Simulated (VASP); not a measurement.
# WS2 in VASP: single point with HSE06

Aim: the single point of WS2 with HSE06.

Everything below comes from runs of VASP 6.6.1. Logs are shortened: lines on timing, memory, paths and dates and some standing lists are left out, and cuts for length are marked.

### 1 The cell of the first run

The cell holds a sheet with vacuum, 9 atoms: a = 3.153 Å, b = 3.153 Å, c = 33.462 Å, α = 90.00°, β = 90.00°, γ = 120.00°.

### 2 Single point, HSE06

Input file POSCAR:

```
WS2
1.0
    3.1530000000      0.0000000000      0.0000000000
   -1.5765000000      2.7305780981      0.0000000000
    0.0000000000      0.0000000000     33.4620000000
S W
6 3
Direct
    0.6666666667      0.3333333333      0.2689618074
    0.6666666667      0.3333333333      0.3628593629
    0.3333333333      0.6666666667      0.4530512223
    0.3333333333      0.6666666667      0.5469487777
    0.6666666667      0.3333333333      0.6371406371
    0.6666666667      0.3333333333      0.7310381926
    0.3333333333      0.6666666667      0.3159105851
    0.6666666667      0.3333333333      0.5000000000
    0.3333333333      0.6666666667      0.6840894149
```

Input file INCAR.step1:

```
SYSTEM = WS2
  PREC = Accurate
  ENCUT = 520
  EDIFF = 1E-5
  ISMEAR = 0
  SIGMA = 0.02
  LREAL = .False.
  LASPH = .True.
  NELM = 60
  ALGO = Normal
  ISIF = 2
  LWAVE = .True.
  LCHARG = .False.
  LDIPOL = .True.
  IDIPOL = 3
  DIPOL = 0.5 0.5 0.500
  GGA = PE
  NBANDS = 49
  KPAR = 4
```

Input file INCAR.step2:

```
SYSTEM = WS2
  PREC = Accurate
  ENCUT = 520
  EDIFF = 1E-6
  ISMEAR = 0
  SIGMA = 0.02
  LREAL = .False.
  LASPH = .True.
  NELM = 60
  ALGO = Normal
  ISIF = 2
  LWAVE = .False.
  LCHARG = .False.
  LDIPOL = .True.
  IDIPOL = 3
  DIPOL = 0.5 0.5 0.500
  GGA = PE
  LHFCALC = .True.
  HFSCREEN = 0.2079
  PRECFOCK = Fast
  ISTART = 1
  NBANDS = 49
  KPAR = 4
```

Input file KPOINTS:

```
regular mesh
0
Gamma
  6 6 1
  0 0 0
```

Potentials or basis: VASP PAW PBE potentials, release 64 (S, W_sv).

Started as:

```sh
> cat potpaw_PBE.64/S/POTCAR potpaw_PBE.64/W_sv/POTCAR > POTCAR
> cp INCAR.step1 INCAR
> mpirun -np 4 vasp_std > vasp.out
> cp INCAR.step2 INCAR
> mpirun -np 4 vasp_std > vasp.out
```

OUTCAR:

```text
SYSTEM = WS2
   PREC = Accurate
   ENCUT = 520
   EDIFF = 1E-6
   ISMEAR = 0
   LREAL = .False.
   LASPH = .True.
   NELM = 60
   ISIF = 2
   GGA = PE
   LHFCALC = .True.
   HFSCREEN = 0.2079
   PRECFOCK = Fast
   ISTART = 1

 ion  position               nearest neighbor table
   1  0.667  0.333  0.269-   7 2.40   7 2.40   7 2.40
   2  0.667  0.333  0.363-   7 2.40   7 2.40   7 2.40
   3  0.333  0.667  0.453-   8 2.40   8 2.40   8 2.40
   4  0.333  0.667  0.547-   8 2.40   8 2.40   8 2.40
   5  0.667  0.333  0.637-   9 2.40   9 2.40   9 2.40
   6  0.667  0.333  0.731-   9 2.40   9 2.40   9 2.40
   7  0.333  0.667  0.316-   1 2.40   1 2.40   1 2.40   2 2.40   2 2.40   2 2.40
   8  0.667  0.333  0.500-   3 2.40   4 2.40   3 2.40   4 2.40   3 2.40   4 2.40
   9  0.333  0.667  0.684-   6 2.40   6 2.40   6 2.40   5 2.40   5 2.40   5 2.40

  LATTYP: Found a hexagonal cell.
 ALAT       =     3.1530000000
 C/A-ratio  =    10.6127497621

  Lattice vectors:

 A1 = (   3.1530000000,   0.0000000000,   0.0000000000)
 A2 = (  -1.5765000000,   2.7305780981,   0.0000000000)
 A3 = (   0.0000000000,   0.0000000000,  33.4620000000)

Analysis of symmetry for initial positions (statically):
=====================================================================
 Subroutine PRICEL returns:
 Original cell was already a primitive cell.

 Routine SETGRP: Setting up the symmetry group for a
 hexagonal supercell.

 Subroutine GETGRP returns: Found 12 space group operations
 (whereof 12 operations were pure point group operations)
 out of a pool of 24 trial point group operations.

The static configuration has the point symmetry D_3h.

Analysis of symmetry for dynamics (positions and initial velocities):
=====================================================================
 Subroutine PRICEL returns:
 Original cell was already a primitive cell.

 Routine SETGRP: Setting up the symmetry group for a
 hexagonal supercell.

 Subroutine GETGRP returns: Found 12 space group operations
 (whereof 12 operations were pure point group operations)
 out of a pool of 24 trial point group operations.

The dynamic configuration has the point symmetry D_3h.

 Subroutine INISYM returns: Found 12 space group operations
 (whereof 12 operations are pure point group operations),
 and found     1 'primitive' translations

----------------------------------------------------------------------------------------

                                     Primitive cell

  volume of cell :     288.0915

  direct lattice vectors                    reciprocal lattice vectors
     3.153000000  0.000000000  0.000000000     0.317158262  0.183111408  0.000000000
    -1.576500000  2.730578098  0.000000000     0.000000000  0.366222816  0.000000000
     0.000000000  0.000000000 33.462000000     0.000000000  0.000000000  0.029884645

  length of vectors
     3.153000000  3.153000000 33.462000000     0.366222816  0.366222816  0.029884645

  position of ions in fractional coordinates (direct lattice)
     0.666666667  0.333333333  0.268961807
     0.666666667  0.333333333  0.362859363
     0.333333333  0.666666667  0.453051222
     0.333333333  0.666666667  0.546948778
     0.666666667  0.333333333  0.637140637
     0.666666667  0.333333333  0.731038193
     0.333333333  0.666666667  0.315910585
     0.666666667  0.333333333  0.500000000
     0.333333333  0.666666667  0.684089415

  ion indices of the primitive-cell ions
   primitive index   ion index
                 1           1
                 2           2
                 3           3
                 4           4
                 5           5
                 6           6
                 7           7
                 8           8
                 9           9

----------------------------------------------------------------------------------------

 KPOINTS: regular mesh

Automatic generation of k-mesh.
 Grid dimensions read from file:
 generate k-points for:    6    6    1

 Generating k-lattice:

  Cartesian coordinates                     Fractional coordinates (reciprocal lattice)
     0.052859710  0.030518568  0.000000000     0.166666667  0.000000000  0.000000000
     0.000000000  0.061037136  0.000000000     0.000000000  0.166666667  0.000000000
     0.000000000  0.000000000  0.029884645     0.000000000  0.000000000  1.000000000

  Length of vectors
     0.061037136  0.061037136  0.029884645

  Shift w.r.t. Gamma in fractional coordinates (k-lattice)
     0.000000000  0.000000000  0.000000000

 Subroutine IBZKPT returns following result:
 ===========================================

 Found      7 irreducible k-points:

 Following reciprocal coordinates:
            Coordinates               Weight
  0.000000  0.000000  0.000000      1.000000
  0.166667 -0.000000  0.000000      6.000000
  0.333333  0.000000  0.000000      6.000000
  0.500000  0.000000  0.000000      3.000000
  0.166667  0.166667  0.000000      6.000000
  0.333333  0.166667  0.000000     12.000000
  0.333333  0.333333  0.000000      2.000000
   k-points           NKPTS =      7   k-points in BZ     NKDIM =     36   number of bands    NBANDS=     49
   number of dos      NEDOS =    301   number of ions     NIONS =      9
   total plane-waves  NPLWV = 144000
   dimension x,y,z NGX =    24 NGY =   24 NGZ =  250
   dimension x,y,z NGXF=    48 NGYF=   48 NGZF=  500
   ions per type =               6   3
   NGX,Y,Z   is equivalent  to a cutoff of  12.65, 12.65, 12.42 a.u.
   NGXF,Y,Z  is equivalent  to a cutoff of  25.31, 25.31, 24.84 a.u.
 SYSTEM =  WS2
   PREC   = accura    normal or accurate (medium, high low for compatibility)
   ISTART =      1    job   : 0-new  1-cont  2-samecut
   ICHARG =      0    charge: 1-file 2-atom 10-const
   ISPIN  =      1    spin polarized calculation?
   LNONCOLLINEAR =      F non collinear calculations
   LSORBIT =      F    spin-orbit coupling
   LASPH  =      T    aspherical Exc in radial PAW
   ENCUT  =  520.0 eV  38.22 Ry    6.18 a.u.   5.86  5.86 62.22*2*pi/ulx,y,z
   NELM   =     60;   NELMIN=  2; NELMDL=  0     # of ELM steps
   EDIFF  = 0.1E-05   stopping-criterion for ELM
   LREAL  =      F    real-space projection
   EDIFFG = 0.1E-04   stopping-criterion for IOM
   NSW    =      0    number of steps for IOM
   IBRION =     -1    ionic relax: 0-MD 1-quasi-New 2-CG
   NFREE  =      0    steps in history (QN), initial steepest desc. (CG)
   ISIF   =      2    stress and relaxation
   ISYM   =      3    0-nonsym 1-usesym 2-fastsym
   POTIM  = 0.5000    time-step for ionic-motion
   TEBEG  =    0.0;   TEEND  =   0.0 temperature during run
   PSTRESS=    0.0 pullay stress
   NELECT =      78.0000    total number of electrons
   NUPDOWN=      -1.0000    fix difference up-down
   EMIN   =  10.00;   EMAX   =-10.00  energy-range for DOS
   EFERMI =   0.00;   METHOD = LEGACY
   ISMEAR =     0;   SIGMA  =   0.02  broadening in eV -4-tet -1-fermi 0-gaus
   EFERMI_NEDOS =   21; number of points for ismear=-14 and -15
   IALGO  =     38    algorithm
   IMIX   =      1    mixing-type and parameters
     AMIX     =   0.40;   BMIX     =  1.00
     AMIX_MAG =   1.60;   BMIX_MAG =  1.00
  volume/ion in A,a.u.               =      32.01       216.02
  Fermi-wavevector in a.u.,A,eV,Ry     =   1.059082  2.001375 15.261035  1.121654
  Thomas-Fermi vector in A             =   2.194415
   LORBIT       =      0    0 simple, 1 ext, 2 COOP (PROOUT), +10 PAW based schemes
   GGA     = PE    functional components
   LHFCALC =     T    Hartree Fock is set to
   PRECFOCK=fast      Normal, Fast or Accurate (Low or Medium for compatibility)
   ENCUT4O =  -1.0   cutoff for four orbital integrals eV
   NKREDX  =     1    reduce k-point grid by
   NKREDY  =     1    reduce k-point grid by
   NKREDZ  =     1    reduce k-point grid by
   AEXX    =    0.2500 exact exchange contribution
   HFSCREEN=    0.2079 screening length (either q_TF or 0.3 A-1)
   HFSCREENC=   0.2079 screening length for correlation (either q_TF or 0.3 A-1)
   ENCUTFOCK=  -1.0 apply spherical cutoff to Coloumb kernel
   IVDW    =     0    specifies the selected vdW correction
   LEPSILON=     F    determine dielectric tensor
   LRPA    =     F    only Hartree local field effects (RPA)
 non-spin polarized calculation
 Gauss-broadening in eV      SIGMA  =   0.02
  energy-cutoff  :      520.00
  volume of cell :      288.09
 maximum number of plane-waves:      7788
 NGX is ok and might be reduce to    24

 number of electron      77.9999993 magnetization

 dipolmoment           0.000000      0.000000      0.000001 electrons x Angstroem

 Free energy of the ion-electron system (eV)
  ---------------------------------------------------
  ext. energy  EPLUGINS =         0.00000000
  ---------------------------------------------------
  free energy    TOTEN  =       -84.26453452 eV

  energy without entropy =      -84.26453452  energy(sigma->0) =      -84.26453452

 E-fermi :   1.5523     XC(G=0):  -5.2318

 val. band max:        1.3863729716   @ k =   0.0000   0.0000   0.0000
 cond. band min:       3.1613450824   @ k =   0.1667   0.1667   0.0000
 fundamental gap:      1.7749721108
 Fermi energy:         1.5522528548

 k-point     1 :       0.0000    0.0000    0.0000
  band No.  band energies     occupation
      1     -77.1229      2.00000
      2     -77.1228      2.00000
      3     -77.1223      2.00000
      4     -39.9287      2.00000
      5     -39.9287      2.00000
      6     -39.9285      2.00000
[... 41 lines left out ...]
     48       4.6814      0.00000
     49       4.7232      0.00000
[... 310 lines left out ...]
     48       5.7797      0.00000
     49       7.4816      0.00000

------------------------ aborting loop because EDIFF is reached ----------------------------------------

 vacuum level on the upper side and lower side of the slab       (xc-potential included)         0.002         0.002

  FORCE on cell =-STRESS in cart. coord.  units (eV):
  Direction    XX          YY          ZZ          XY          YZ          ZX
  --------------------------------------------------------------------------------------
  -------------------------------------------------------------------------------------
  Total       -0.5635365     -0.5635365     -1.6537415      0.0000000      0.0000000      0.0000000
  in kB       -3.1340227     -3.1340227     -9.1970328      0.0000000      0.0000000      0.0000000
  external PRESSURE =      -5.1550261 kB  Pullay stress =       0.0000000 kB

 VOLUME and BASIS-vectors are now :
 -----------------------------------------------------------------------------
  energy-cutoff  :      520.00
  volume of cell :      288.09
      direct lattice vectors                 reciprocal lattice vectors
     3.153000000  0.000000000  0.000000000     0.317158262  0.183111408  0.000000000
    -1.576500000  2.730578098  0.000000000     0.000000000  0.366222816  0.000000000
     0.000000000  0.000000000 33.462000000     0.000000000  0.000000000  0.029884645

 POSITION                                       TOTAL-FORCE (eV/Angst)
 -----------------------------------------------------------------------------------
      1.57650      0.91019      9.00000         0.000000      0.000000      0.306088
      1.57650      0.91019     12.14200        -0.000000      0.000000     -0.432698
     -0.00000      1.82039     15.16000        -0.000000      0.000000      0.433806
     -0.00000      1.82039     18.30200        -0.000000      0.000000     -0.433806
      1.57650      0.91019     21.32000        -0.000000      0.000000      0.432698
      1.57650      0.91019     24.46200         0.000000      0.000000     -0.306088
     -0.00000      1.82039     10.57100         0.000000     -0.000000     -0.044906
      1.57650      0.91019     16.73100         0.000000      0.000000     -0.000000
     -0.00000      1.82039     22.89100         0.000000     -0.000000      0.044906
 -----------------------------------------------------------------------------------
    total drift:                                0.000015      0.000019     -0.000003

  FREE ENERGIE OF THE ION-ELECTRON SYSTEM (eV)
  ---------------------------------------------------
  free  energy   TOTEN  =       -84.2645345211 eV

  energy  without entropy=      -84.2645345211  energy(sigma->0) =      -84.26453452

 vacuum level on the upper side and lower side of the slab         6.931         6.931
```

Run time: 25 min. Hardware: 4 MPI ranks of Intel Xeon Platinum 8488C (Sapphire Rapids), shared host; peak memory 0.61 GiB.

What came out:

```
Free energy            : -84.2645 eV
Largest force          : 0.434 eV/Å
Band gap on the k mesh : 1.77 eV (least direct gap 2.36 eV)
```

Forces on the atoms (eV/Å):
```
S    0.000  0.000  0.306
S    0.000  0.000 -0.433
S    0.000  0.000  0.434
S    0.000  0.000 -0.434
S    0.000  0.000  0.433
S    0.000  0.000 -0.306
W    0.000  0.000 -0.045
W    0.000  0.000  0.000
W    0.000  0.000  0.045
```

Levels at points of the mesh, in eV from the valence-band top:
| k point | band 37 | band 38 | band 39 | band 40 | band 41 | band 42 |
| --- | --- | --- | --- | --- | --- | --- |
| (0.00, 0.00, 0.00) | -0.98 | -0.40 | 0.00 | 3.15 | 3.15 | 3.15 |
| (0.50, 0.00, 0.00) | -1.78 | -1.69 | -1.63 | 3.15 | 3.17 | 3.18 |

Caveat: the PAW data sets were made with another functional, which shifts forces and pressure a little; spin-orbit coupling is left out, which moves the levels of the heavy elements.
